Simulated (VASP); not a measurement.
RaS, 2 atoms in the cell. The structure is hexagonal, space group P-6m2 (No. 187). The conventional cell has a = 4.717 Å, b = 4.717 Å, c = 4.218 Å, α = 90.00°, β = 90.00°, γ = 120.00°. Ra (site symmetry -6m2) has 6 S at 3.44 Å and 2 Ra at 4.22 Å within 4.5 Å. S (site symmetry -6m2) has 6 Ra at 3.44 Å and 2 S at 4.22 Å within 4.5 Å. 

```yaml
Program: VASP 6.6.1
Task: relaxation of shape and atoms at fixed volume
Functional: PBE
Potentials_or_basis: VASP PAW PBE potentials, release 64 (Ra_sv, S)
Cutoff: 600 eV
k_mesh: 6 × 6 × 4
Occupations: gaussian, width 0.05 eV
Spin: no spin polarisation
Dipole_correction: no
Further_INCAR_settings: ALGO = Fast; EDIFF = 1e-07; IBRION = 2; EDIFFG = -0.04; NSW = 60; ISIF = 4
```

Potentials or basis: VASP PAW PBE potentials, release 64 (Ra_sv, S).

Command:

```sh
$ cat potpaw_PBE.64/Ra_sv/POTCAR potpaw_PBE.64/S/POTCAR > POTCAR
$ mpirun -np 1 vasp_std > vasp.out
```

Hardware: 1 thread of AMD EPYC 9R45 96-Core Processor (Zen 5), on a shared host.

Task: How long does it take, and how much memory?

Result: Wall time 44 s on 1 thread of AMD EPYC 9R45 96-Core Processor (Zen 5), with other jobs on the host, peak memory 0.23 GiB. Counts: scf iterations 31, k points 21, ion steps 2.
